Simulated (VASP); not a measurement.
# Pt in VASP: a series of runs, part 2 of 2

VASP 6.6.1. Earlier steps stand in the parts before.

### Step 3. Electric field gradients, PBE (equal xy, yz and zx shear strains of -1 %)

INCAR

```
SYSTEM = Pt
ALGO = Normal
EDIFF = 1E-8
ENCUT = 400
GGA = PE
GGA_COMPAT = .False.
ISIF = 2
ISMEAR = -1
LASPH = .True.
LCHARG = .False.
LEFG = .True.
LREAL = .False.
LWAVE = .False.
NBANDS = 11
NELM = 120
PREC = Accurate
SIGMA = 0.03
```

KPOINTS

```
k-points
0
Gamma
  18 18 18
  0 0 0
```

POSCAR

```
Pt
1.0
   -0.0195790000      1.9481105000      1.9481105000
    1.9481105000     -0.0195790000      1.9481105000
    1.9481105000      1.9481105000     -0.0195790000
Pt
1
Direct
    0.0000000000      0.0000000000      0.0000000000
```

Potentials or basis: VASP PAW PBE potentials, release 64 (Pt).

On the command line:

```console
> cat potpaw_PBE.64/Pt/POTCAR > POTCAR
> mpirun -np 1 vasp_std > vasp.out
```

OUTCAR:

```text
SYSTEM = Pt
   EDIFF = 1E-8
   ENCUT = 400
   GGA = PE
   ISIF = 2
   ISMEAR = -1
   LASPH = .True.
   LREAL = .False.
   NELM = 120
   PREC = Accurate

 ion  position               nearest neighbor table
   1  0.000  0.000  0.000-

  LATTYP: Found a trigonal (rhomboedric) cell.
 ALAT       =     2.7551138593
 COS(alpha) =     0.4899250057

  Lattice vectors:

 A1 = (  -0.0195790000,   1.9481105000,   1.9481105000)
 A2 = (   1.9481105000,  -0.0195790000,   1.9481105000)
 A3 = (   1.9481105000,   1.9481105000,  -0.0195790000)

Analysis of symmetry for initial positions (statically):
=====================================================================
 Subroutine PRICEL returns:
 Original cell was already a primitive cell.

 Routine SETGRP: Setting up the symmetry group for a
 trigonal (rhombohedral) supercell.

 Subroutine GETGRP returns: Found 12 space group operations
 (whereof 12 operations were pure point group operations)
 out of a pool of 12 trial point group operations.

The static configuration has the point symmetry D_3d.

Analysis of symmetry for dynamics (positions and initial velocities):
=====================================================================
 Subroutine PRICEL returns:
 Original cell was already a primitive cell.

 Routine SETGRP: Setting up the symmetry group for a
 trigonal (rhombohedral) supercell.

 Subroutine GETGRP returns: Found 12 space group operations
 (whereof 12 operations were pure point group operations)
 out of a pool of 12 trial point group operations.

The dynamic configuration has the point symmetry D_3d.

 Subroutine INISYM returns: Found 12 space group operations
 (whereof 12 operations are pure point group operations),
 and found     1 'primitive' translations

----------------------------------------------------------------------------------------

                                     Primitive cell

  volume of cell :      15.0096

  direct lattice vectors                    reciprocal lattice vectors
    -0.019579000  1.948110500  1.948110500    -0.252821773  0.255388491  0.255388491
     1.948110500 -0.019579000  1.948110500     0.255388491 -0.252821773  0.255388491
     1.948110500  1.948110500 -0.019579000     0.255388491  0.255388491 -0.252821773

  length of vectors
     2.755113859  2.755113859  2.755113859     0.440868928  0.440868928  0.440868928

  position of ions in fractional coordinates (direct lattice)
     0.000000000  0.000000000  0.000000000

  ion indices of the primitive-cell ions
   primitive index   ion index
                 1           1

----------------------------------------------------------------------------------------

 KPOINTS: k-points

Automatic generation of k-mesh.
 Grid dimensions read from file:
 generate k-points for:   18   18   18

 Generating k-lattice:
[... 70 lines left out ...]
   POTIM  = 0.5000    time-step for ionic-motion
   TEBEG  =    0.0;   TEEND  =   0.0 temperature during run
   PSTRESS=    0.0 pullay stress
   NELECT =      10.0000    total number of electrons
   NUPDOWN=      -1.0000    fix difference up-down
   EMIN   =  10.00;   EMAX   =-10.00  energy-range for DOS
   EFERMI =   0.00;   METHOD = LEGACY
   ISMEAR =    -1;   SIGMA  =   0.03  broadening in eV -4-tet -1-fermi 0-gaus
   EFERMI_NEDOS =   21; number of points for ismear=-14 and -15
   IALGO  =     38    algorithm
   IMIX   =      4    mixing-type and parameters
     AMIX     =   0.40;   BMIX     =  1.00
     AMIX_MAG =   1.60;   BMIX_MAG =  1.00
  volume/ion in A,a.u.               =      15.01       101.29
  Fermi-wavevector in a.u.,A,eV,Ry     =   1.429833  2.701992 27.816043  2.044422
  Thomas-Fermi vector in A             =   2.549744
   LORBIT       =      0    0 simple, 1 ext, 2 COOP (PROOUT), +10 PAW based schemes
   GGA     = PE    functional components
   LHFCALC =     F    Hartree Fock is set to
   AEXX    =    0.0000 exact exchange contribution
   IVDW    =     0    specifies the selected vdW correction
   LEPSILON=     F    determine dielectric tensor
   LRPA    =     F    only Hartree local field effects (RPA)
 non-spin polarized calculation
  energy-cutoff  :      400.00
  volume of cell :       15.01
 maximum number of plane-waves:       288
 NGX is ok and might be reduce to    18

 number of electron      10.0000004 magnetization

 Free energy of the ion-electron system (eV)
  ---------------------------------------------------
  ext. energy  EPLUGINS =         0.00000000
  ---------------------------------------------------
  free energy    TOTEN  =        -6.07608898 eV

  energy without entropy =       -6.06971688  energy(sigma->0) =       -6.07290293

 E-fermi :  11.3598     XC(G=0): -13.5195

 val. band max:       11.3597630789   @ k =   0.5000   0.2778   0.0556
 cond. band min:      11.3601511628   @ k =  -0.3333   0.3889   0.1111
 fundamental gap:      0.0003880839
 Fermi energy:        11.3598127898

 k-point     1 :       0.0000    0.0000    0.0000
  band No.  band energies     occupation
      1       1.0863      2.00000
      2       7.4734      2.00000
      3       7.4734      2.00000
      4       7.6601      2.00000
      5       9.7148      2.00000
      6       9.7148      2.00000
      7      25.9800      0.00000
      8      30.8161      0.00000
      9      30.8161      0.00000
     10      31.3103      0.00000
     11      36.3403      0.00000
[... 309 lines left out ...]
 k-point    24 :      -0.2222    0.0556    0.0000
  band No.  band energies     occupation
      1       3.1167      2.00000
      2       7.0263      2.00000
      3       7.8278      2.00000
      4       8.0869      2.00000
      5       9.5491      2.00000
      6      10.2186      2.00000
      7      24.9895      0.00000
      8      27.8676      0.00000
      9      32.4586      0.00000
     10      33.8554      0.00000
     11      35.2376      0.00000

 [... further k-points ...]

------------------------ aborting loop because EDIFF is reached ----------------------------------------

  FORCE on cell =-STRESS in cart. coord.  units (eV):
  Direction    XX          YY          ZZ          XY          YZ          ZX
  --------------------------------------------------------------------------------------
  -------------------------------------------------------------------------------------
  Total        1.0285218      1.0285218      1.0285218      0.0729569      0.0729569      0.0729569
  in kB      109.7880961    109.7880961    109.7880961      7.7876810      7.7876810      7.7876810
  external PRESSURE =     109.7880961 kB  Pullay stress =       0.0000000 kB

 VOLUME and BASIS-vectors are now :
 -----------------------------------------------------------------------------
  energy-cutoff  :      400.00
  volume of cell :       15.01
      direct lattice vectors                 reciprocal lattice vectors
    -0.019579000  1.948110500  1.948110500    -0.252821773  0.255388491  0.255388491
     1.948110500 -0.019579000  1.948110500     0.255388491 -0.252821773  0.255388491
     1.948110500  1.948110500 -0.019579000     0.255388491  0.255388491 -0.252821773

 POSITION                                       TOTAL-FORCE (eV/Angst)
 -----------------------------------------------------------------------------------
      0.00000      0.00000      0.00000         0.000000     -0.000000      0.000000
 -----------------------------------------------------------------------------------
    total drift:                                0.000000     -0.000000      0.000000

  FREE ENERGIE OF THE ION-ELECTRON SYSTEM (eV)
  ---------------------------------------------------
  free  energy   TOTEN  =        -6.0760889849 eV

  energy  without entropy=       -6.0697168784  energy(sigma->0) =       -6.07290293

 Electric field gradients (V/A^2)
---------------------------------------------------------------------
 ion       V_xx      V_yy      V_zz      V_xy      V_xz      V_yz
---------------------------------------------------------------------
   1      -0.000    -0.000    -0.000    -1.248    -1.248    -1.248
---------------------------------------------------------------------

 Electric field gradients after diagonalization (V/A^2)
 (convention: |V_zz| > |V_xx| > |V_yy|)
----------------------------------------------------------------------
 ion       V_xx      V_yy      V_zz     asymmetry (V_yy - V_xx)/ V_zz
----------------------------------------------------------------------
   1       1.248     1.248    -2.495       0.000
----------------------------------------------------------------------

           NMR quadrupolar parameters

 Cq : quadrupolar parameter    Cq=e*Q*V_zz/h
 eta: asymmetry parameters     (V_yy - V_xx)/ V_zz
 Q  : nuclear electric quadrupole moment in mb (millibarn)
----------------------------------------------------------------------
 ion       Cq(MHz)       eta       Q (mb)
----------------------------------------------------------------------
   1      -0.006       0.000       1.000
----------------------------------------------------------------------
```

OSZICAR:

```text
N       E                     dE             d eps       ncg     rms          rms(c)
DAV:   1     0.302037112168E+02    0.30204E+02   -0.45597E+03 13880   0.669E+02
DAV:   2    -0.602310317691E+01   -0.36227E+02   -0.34654E+02 14734   0.153E+02
DAV:   3    -0.645204986014E+01   -0.42895E+00   -0.42615E+00 14899   0.157E+01
DAV:   4    -0.645378041575E+01   -0.17306E-02   -0.17304E-02 14746   0.118E+00
DAV:   5    -0.645379451712E+01   -0.14101E-04   -0.14102E-04 15078   0.969E-02    0.131E+01
DAV:   6    -0.611949621719E+01    0.33430E+00   -0.74263E-01 13729   0.689E+00    0.694E+00
DAV:   7    -0.607970443375E+01    0.39792E-01   -0.14784E-01 14743   0.300E+00    0.253E+00
DAV:   8    -0.607634353089E+01    0.33609E-02   -0.74053E-03 13885   0.734E-01    0.602E-01
DAV:   9    -0.607608613409E+01    0.25740E-03   -0.26940E-04 14302   0.141E-01    0.477E-02
DAV:  10    -0.607608906455E+01   -0.29305E-05   -0.59456E-06 16682   0.182E-02    0.622E-03
DAV:  11    -0.607608891805E+01    0.14650E-06   -0.40734E-08 14905   0.183E-03    0.168E-03
DAV:  12    -0.607608896565E+01   -0.47603E-07   -0.35924E-09  9156   0.395E-04    0.493E-04
DAV:  13    -0.607608898414E+01   -0.18485E-07   -0.85067E-10  7616   0.195E-04    0.748E-05
DAV:  14    -0.607608898489E+01   -0.75261E-09   -0.59852E-11  7154   0.589E-05
   1 F= -.60760890E+01 E0= -.60729029E+01  d E =-.637211E-02
```

stdout:

```text
POSCAR found type information on POSCAR Pt
 POSCAR found :  1 types and       1 ions
 scaLAPACK will be used
 LDA part: xc-table for (Slater+PW92), standard interpolation
 POSCAR, INCAR and KPOINTS ok, starting setup
 FFT: planning ... GRIDC
 FFT: planning ... GRID_SOFT
 FFT: planning ... GRID
 WAVECAR not read
 entering main loop
ion   1
```

Run time: 45 s. Hardware: 1 thread of AMD EPYC 7R43 (Zen 3), shared host; peak memory 0.14 GiB.

What came out:

| Item | Value |
| --- | --- |
| Free energy | -6.0761 eV |
| Pressure | 11.0 GPa |
| Band gap on the k mesh | zero (bands 5 and 6 overlap by 2.32 eV) |
| Largest electric field gradient by atom | Pt -2.5 V/Å² |

Stress tensor (GPa, compression positive):
```
10.98  0.78  0.78
 0.78 10.98  0.78
 0.78  0.78 10.98
```

Levels at points of the mesh, in eV from the Fermi level:
```tsv
k point	band 3	band 4	band 5	band 6	band 7	band 8
(0.00, 0.00, 0.00)	-3.89	-3.70	-1.65	-1.65	14.62	19.46
(0.50, 0.00, 0.00)	-3.76	-0.54	-0.03	0.08	5.81	14.23
(0.50, 0.50, 0.00)	0.00	0.48	0.51	1.77	8.93	11.22
(0.50, 0.50, 0.50)	-3.91	-0.36	0.07	0.07	6.09	14.08
```

Electric field gradients, principal values (V/Å²):
```tsv
atom	least	middle	greatest (by size)
1 Pt	1.248	1.248	-2.495
```

Caveat: the cell differs from its parent crystal (equal xy, yz and zx shear strains of -1 %); the cell stands under pressure; without QUAD_EFG the Cq values of the log hold for a quadrupole moment of 1 mb, not for the nuclei; spin-orbit coupling is left out, which moves the levels of the heavy elements.
